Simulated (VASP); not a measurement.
# Fe (P6_3/mmc) in VASP: further runs

The runs below take Fe through single point, with PBE.

Everything below comes from runs of VASP 6.6.1. Logs are shortened: lines on timing, memory, paths and dates and some standing lists are left out, and cuts for length are marked.

## Step 1: The cell of the first run

It takes space group P6_3/mmc (No. 194, hexagonal). Conventional cell: a = 2.486 Å, b = 2.486 Å, c = 3.926 Å, α = 90.00°, β = 90.00°, γ = 120.00°. Within 3.2 Å of Fe (site symmetry -6m2) lie 12 Fe at 2.43 to 2.49 Å.

This isn't the form of Fe at room conditions, which is bcc.

## Step 2: Single point, PBE (10.50 Å³/atom)

Contents of INCAR:

```
PREC     = Accurate       # precision mode
ENCUT    = 690            # plane-wave cutoff, eV
EDIFF    = 1E-6           # SCF threshold, eV
ISMEAR   = 0              # smearing method
SIGMA    = 0.1            # smearing width, eV
LREAL    = False          # projectors in reciprocal space
LASPH    = True           # aspherical terms in the spheres
NELM     = 120            # most SCF steps
ALGO     = Normal         # electronic algorithm
ISIF     = 2              # what is computed and relaxed
LWAVE    = False          # write WAVECAR
LCHARG   = False          # write CHGCAR
GGA      = PE             # functional
NBANDS   = 23             # bands
GGA_COMPAT= False
```

Contents of KPOINTS:

```
regular mesh
0
Gamma
  21 21 12
```

Contents of POSCAR:

```
Fe
1.0
    2.4856925805      0.0000000000      0.0000000000
   -1.2428462902      2.1526729207      0.0000000000
    0.0000000000      0.0000000000      3.9262844123
Fe
2
Direct
    0.3333333333      0.6666666667      0.2500000000
    0.6666666667      0.3333333333      0.7500000000
```

Potentials or basis: VASP PAW PBE potentials, release 64 (Fe_sv).

Run with:

```sh
$ cat potpaw_PBE.64/Fe_sv/POTCAR > POTCAR
$ mpirun -np 1 vasp_std > vasp.out
```

OUTCAR:

```text
PREC = Accurate
   ENCUT = 690
   EDIFF = 1E-6
   ISMEAR = 0
   LREAL = False
   LASPH = True
   NELM = 120
   ISIF = 2
   GGA = PE

 ion  position               nearest neighbor table
   1  0.333  0.667  0.250-   2 2.43   2 2.43   2 2.43   2 2.43   2 2.43   2 2.43
   2  0.667  0.333  0.750-   1 2.43   1 2.43   1 2.43   1 2.43   1 2.43   1 2.43

  LATTYP: Found a hexagonal cell.
 ALAT       =     2.4856925805
 C/A-ratio  =     1.5795534987

  Lattice vectors:

 A1 = (   2.4856925805,   0.0000000000,   0.0000000000)
 A2 = (  -1.2428462902,   2.1526729207,   0.0000000000)
 A3 = (   0.0000000000,   0.0000000000,   3.9262844123)

Analysis of symmetry for initial positions (statically):
=====================================================================
 Subroutine PRICEL returns:
 Original cell was already a primitive cell.

 Routine SETGRP: Setting up the symmetry group for a
 hexagonal supercell.

 Subroutine GETGRP returns: Found 24 space group operations
 (whereof 12 operations were pure point group operations)
 out of a pool of 24 trial point group operations.

The static configuration has the point symmetry D_3d.
 The point group associated with its full space group is D_6h.

Analysis of symmetry for dynamics (positions and initial velocities):
=====================================================================
 Subroutine PRICEL returns:
 Original cell was already a primitive cell.

 Routine SETGRP: Setting up the symmetry group for a
 hexagonal supercell.

 Subroutine GETGRP returns: Found 24 space group operations
 (whereof 12 operations were pure point group operations)
 out of a pool of 24 trial point group operations.

The dynamic configuration has the point symmetry D_3d.
 The point group associated with its full space group is D_6h.

 Subroutine INISYM returns: Found 24 space group operations
 (whereof 12 operations are pure point group operations),
 and found     1 'primitive' translations

----------------------------------------------------------------------------------------

                                     Primitive cell

  volume of cell :      21.0091

  direct lattice vectors                    reciprocal lattice vectors
     2.485692580  0.000000000  0.000000000     0.402302363  0.232269378  0.000000000
    -1.242846290  2.152672921  0.000000000     0.000000000  0.464538756  0.000000000
     0.000000000  0.000000000  3.926284412     0.000000000  0.000000000  0.254693724

  length of vectors
     2.485692580  2.485692580  3.926284412     0.464538756  0.464538756  0.254693724

  position of ions in fractional coordinates (direct lattice)
     0.333333333  0.666666667  0.250000000
     0.666666667  0.333333333  0.750000000

  ion indices of the primitive-cell ions
   primitive index   ion index
                 1           1
                 2           2

----------------------------------------------------------------------------------------

 KPOINTS: regular mesh

Automatic generation of k-mesh.
 Grid dimensions read from file:
 generate k-points for:   21   21   12

 Generating k-lattice:

  Cartesian coordinates                     Fractional coordinates (reciprocal lattice)
     0.019157255  0.011060447  0.000000000     0.047619048  0.000000000  0.000000000
     0.000000000  0.022120893  0.000000000     0.000000000  0.047619048  0.000000000
     0.000000000  0.000000000  0.021224477     0.000000000  0.000000000  0.083333333

  Length of vectors
     0.022120893  0.022120893  0.021224477

  Shift w.r.t. Gamma in fractional coordinates (k-lattice)
     0.000000000  0.000000000  0.000000000

 Subroutine IBZKPT returns following result:
 ===========================================

 Found    336 irreducible k-points:

 Following reciprocal coordinates:
            Coordinates               Weight
  0.000000  0.000000  0.000000      1.000000
  0.047619  0.000000  0.000000      6.000000
  0.095238  0.000000  0.000000      6.000000
  0.142857  0.000000  0.000000      6.000000
  0.190476  0.000000  0.000000      6.000000
  0.238095 -0.000000  0.000000      6.000000
[... 16 lines left out ...]
  0.142857  0.095238  0.000000     12.000000
  0.190476  0.095238  0.000000     12.000000
 [... further k-points ...]
   k-points           NKPTS =    336   k-points in BZ     NKDIM =    336   number of bands    NBANDS=     23
   number of dos      NEDOS =    301   number of ions     NIONS =      2
   total plane-waves  NPLWV =  20736
   dimension x,y,z NGX =    24 NGY =   24 NGZ =   36
   dimension x,y,z NGXF=    48 NGYF=   48 NGZF=   72
   ions per type =               2
   NGX,Y,Z   is equivalent  to a cutoff of  16.05, 16.05, 15.24 a.u.
   NGXF,Y,Z  is equivalent  to a cutoff of  32.10, 32.10, 30.49 a.u.
 SYSTEM =  unknown system
   PREC   = accura    normal or accurate (medium, high low for compatibility)
   ISTART =      0    job   : 0-new  1-cont  2-samecut
   ICHARG =      2    charge: 1-file 2-atom 10-const
   ISPIN  =      1    spin polarized calculation?
   LNONCOLLINEAR =      F non collinear calculations
   LSORBIT =      F    spin-orbit coupling
   LASPH  =      T    aspherical Exc in radial PAW
   ENCUT  =  690.0 eV  50.71 Ry    7.12 a.u.   5.32  5.32  8.41*2*pi/ulx,y,z
   NELM   =    120;   NELMIN=  2; NELMDL= -5     # of ELM steps
   EDIFF  = 0.1E-05   stopping-criterion for ELM
   LREAL  =      F    real-space projection
   EDIFFG = 0.1E-04   stopping-criterion for IOM
   NSW    =      0    number of steps for IOM
   IBRION =     -1    ionic relax: 0-MD 1-quasi-New 2-CG
   NFREE  =      0    steps in history (QN), initial steepest desc. (CG)
   ISIF   =      2    stress and relaxation
   ISYM   =      2    0-nonsym 1-usesym 2-fastsym
   POTIM  = 0.5000    time-step for ionic-motion
   TEBEG  =    0.0;   TEEND  =   0.0 temperature during run
   PSTRESS=    0.0 pullay stress
   NELECT =      32.0000    total number of electrons
   NUPDOWN=      -1.0000    fix difference up-down
   EMIN   =  10.00;   EMAX   =-10.00  energy-range for DOS
   EFERMI =   0.00;   METHOD = LEGACY
   ISMEAR =     0;   SIGMA  =   0.10  broadening in eV -4-tet -1-fermi 0-gaus
   EFERMI_NEDOS =   21; number of points for ismear=-14 and -15
   IALGO  =     38    algorithm
   IMIX   =      4    mixing-type and parameters
     AMIX     =   0.40;   BMIX     =  1.00
     AMIX_MAG =   1.60;   BMIX_MAG =  1.00
  volume/ion in A,a.u.               =      10.50        70.89
  Fermi-wavevector in a.u.,A,eV,Ry     =   1.883602  3.559491 48.272866  3.547956
  Thomas-Fermi vector in A             =   2.926499
   LORBIT       =      0    0 simple, 1 ext, 2 COOP (PROOUT), +10 PAW based schemes
   GGA     = PE    functional components
   LHFCALC =     F    Hartree Fock is set to
   AEXX    =    0.0000 exact exchange contribution
   IVDW    =     0    specifies the selected vdW correction
   LEPSILON=     F    determine dielectric tensor
   LRPA    =     F    only Hartree local field effects (RPA)
 non-spin polarized calculation
 Gauss-broadening in eV      SIGMA  =   0.10
  energy-cutoff  :      690.00
  volume of cell :       21.01
 maximum number of plane-waves:       886
 NGX is ok and might be reduce to    24
   NGX = 11   NGY = 11   NGZ = 17

 number of electron      32.0000001 magnetization

 Free energy of the ion-electron system (eV)
  ---------------------------------------------------
  ext. energy  EPLUGINS =         0.00000000
  ---------------------------------------------------
  free energy    TOTEN  =       -16.55348190 eV

  energy without entropy =      -16.53931367  energy(sigma->0) =      -16.54639778

 E-fermi :  13.3807     XC(G=0): -14.2490

 val. band max:       13.3796823518   @ k =   0.2857   0.0000   0.2500
 cond. band min:      13.3808178515   @ k =   0.1905   0.0952   0.0833
 fundamental gap:      0.0011354998
 Fermi energy:        13.3806646016

 k-point     1 :       0.0000    0.0000    0.0000
  band No.  band energies     occupation
      1     -73.8349      2.00000
      2     -73.7157      2.00000
      3     -40.1477      2.00000
      4     -39.6528      2.00000
      5     -39.6528      2.00000
      6     -39.5638      2.00000
[... 15 lines left out ...]
     22      34.5424      0.00000
     23      38.0217      0.00000

 k-point     2 :       0.0476    0.0000    0.0000
  band No.  band energies     occupation
      1     -73.8329      2.00000
      2     -73.7149      2.00000
      3     -40.1436      2.00000
      4     -39.6614      2.00000
      5     -39.6560      2.00000
      6     -39.5723      2.00000
[... 15 lines left out ...]
     22      34.2496      0.00000
     23      36.8574      0.00000

 k-point     3 :       0.0952    0.0000    0.0000
  band No.  band energies     occupation
      1     -73.8273      2.00000
      2     -73.7128      2.00000
      3     -40.1314      2.00000
      4     -39.6856      2.00000
      5     -39.6642      2.00000
      6     -39.5976      2.00000
[... 15 lines left out ...]
     22      33.1355      0.00000
     23      35.7340      0.00000

 k-point     4 :       0.1429    0.0000    0.0000
  band No.  band energies     occupation
      1     -73.8183      2.00000
      2     -73.7096      2.00000
      3     -40.1118      2.00000
      4     -39.7233      2.00000
      5     -39.6767      2.00000
      6     -39.6366      2.00000
[... 15 lines left out ...]
     22      31.3343      0.00000
     23      34.7309      0.00000

 k-point     5 :       0.1905    0.0000    0.0000
  band No.  band energies     occupation
      1     -73.8066      2.00000
      2     -73.7057      2.00000
      3     -40.0855      2.00000
      4     -39.7717      2.00000
      5     -39.6924      2.00000
      6     -39.6856      2.00000
[... 434 lines left out ...]
 k-point    22 :       0.0952    0.0952    0.0000
  band No.  band energies     occupation
      1     -73.8132      2.00000
      2     -73.7078      2.00000
      3     -40.1003      2.00000
      4     -39.7374      2.00000
      5     -39.7014      2.00000
      6     -39.6432      2.00000
[... 15 lines left out ...]
     22      31.0899      0.00000
     23      32.0982      0.00000

 k-point    23 :       0.1429    0.0952    0.0000
  band No.  band energies     occupation
      1     -73.8019      2.00000
      2     -73.7043      2.00000
      3     -40.0747      2.00000
      4     -39.7784      2.00000
      5     -39.7378      2.00000
      6     -39.6697      2.00000
[... 15 lines left out ...]
     22      29.3921      0.00000
     23      30.8051      0.00000

 k-point    24 :       0.1905    0.0952    0.0000
  band No.  band energies     occupation
      1     -73.7888      2.00000
      2     -73.7006      2.00000
      3     -40.0438      2.00000
      4     -39.8277      2.00000
      5     -39.7781      2.00000
      6     -39.6971      2.00000
[... 15 lines left out ...]
     22      27.4817      0.00000
     23      29.8315      0.00000

 [... further k-points ...]
[... 5 lines left out ...]
  --------------------------------------------------------------------------------------
  -------------------------------------------------------------------------------------
  Total       -1.2688886     -1.2688886     -1.2742427     -0.0000000     -0.0000000     -0.0000000
  in kB      -96.7669059    -96.7669059    -97.1752203     -0.0000000     -0.0000000     -0.0000000
  external PRESSURE =     -96.9030107 kB  Pullay stress =       0.0000000 kB

 VOLUME and BASIS-vectors are now :
 -----------------------------------------------------------------------------
  energy-cutoff  :      690.00
  volume of cell :       21.01
      direct lattice vectors                 reciprocal lattice vectors
     2.485692580  0.000000000  0.000000000     0.402302363  0.232269378  0.000000000
    -1.242846290  2.152672921  0.000000000     0.000000000  0.464538756  0.000000000
     0.000000000  0.000000000  3.926284412     0.000000000  0.000000000  0.254693724

 POSITION                                       TOTAL-FORCE (eV/Angst)
 -----------------------------------------------------------------------------------
     -0.00000      1.43512      0.98157        -0.000000      0.000000      0.000000
      1.24285      0.71756      2.94471         0.000000      0.000000      0.000000
 -----------------------------------------------------------------------------------
    total drift:                               -0.000000      0.000000     -0.000000

  FREE ENERGIE OF THE ION-ELECTRON SYSTEM (eV)
  ---------------------------------------------------
  free  energy   TOTEN  =       -16.5534819007 eV

  energy  without entropy=      -16.5393136686  energy(sigma->0) =      -16.54639778
```

Run time: 2.5 min. Hardware: 1 thread of Intel Xeon Platinum 8375C at 2.90GHz (Ice Lake), shared host; peak memory 0.3 GiB.

Results:

```
Free energy            : -16.5535 eV
Pressure               : -9.7 GPa
Band gap on the k mesh : zero (bands 16 and 17 overlap by 1.80 eV)
```

Caveat: the cell stands under tension; the run has no spin polarisation. Spin polarisation is off, so any magnetic state and its effect on volume and gap are missing.

## Step 3: Single point, PBE (10.81 Å³/atom)

This run uses another cell than the first one, of 10.81 Å³/atom.

Contents of INCAR:

```
PREC = Accurate
ENCUT = 690
EDIFF = 1E-6
ISMEAR = 0
SIGMA = 0.1
LREAL = False
LASPH = True
NELM = 120
ALGO = Normal
ISIF = 2
LWAVE = False
LCHARG = True
GGA = PE
LELF = True
LVHAR = True
NBANDS = 23
GGA_COMPAT = False
```

KPOINTS is that of step 2.

Contents of POSCAR:

```
Fe
1.0
    2.5099859294      0.0000000000      0.0000000000
   -1.2549929647      2.1737115780      0.0000000000
    0.0000000000      0.0000000000      3.9628045648
Fe
2
Direct
    0.3333333333      0.6666666667      0.2500000000
    0.6666666667      0.3333333333      0.7500000000
```

Potentials or basis: VASP PAW PBE potentials, release 64 (Fe_sv).

Run with:

```sh
$ cat potpaw_PBE.64/Fe_sv/POTCAR > POTCAR
$ mpirun -np 1 vasp_std > vasp.out
```

Wall time 1.8 min (1 thread of AMD EPYC 9R45 (Zen 5), shared host); peak memory 0.28 GiB.

It converged, with:

| Item | Value |
| --- | --- |
| Free energy | -16.5067 eV |
| Pressure | -16.4 GPa |
| Band gap on the k mesh | zero (bands 16 and 17 overlap by 1.73 eV) |

Stress tensor (GPa, compression positive):
```
-16.32   0.00   0.00
  0.00 -16.32   0.00
  0.00   0.00 -16.52
```

Levels at points of the mesh, in eV from the Fermi level:
| k point | band 13 | band 14 | band 15 | band 16 | band 17 | band 18 | band 19 | band 20 |
| --- | --- | --- | --- | --- | --- | --- | --- | --- |
| (0.00, 0.00, 0.00) | -1.39 | -1.09 | -1.09 | -0.78 | -0.78 | 0.43 | 0.67 | 0.67 |
| (0.00, 0.00, 0.50) | -1.63 | -1.63 | -1.63 | -1.63 | 0.30 | 0.30 | 0.30 | 0.30 |

Caveat: the cell stands under tension; the run has no spin polarisation. Spin polarisation is off, so any magnetic state and its effect on volume and gap are missing.
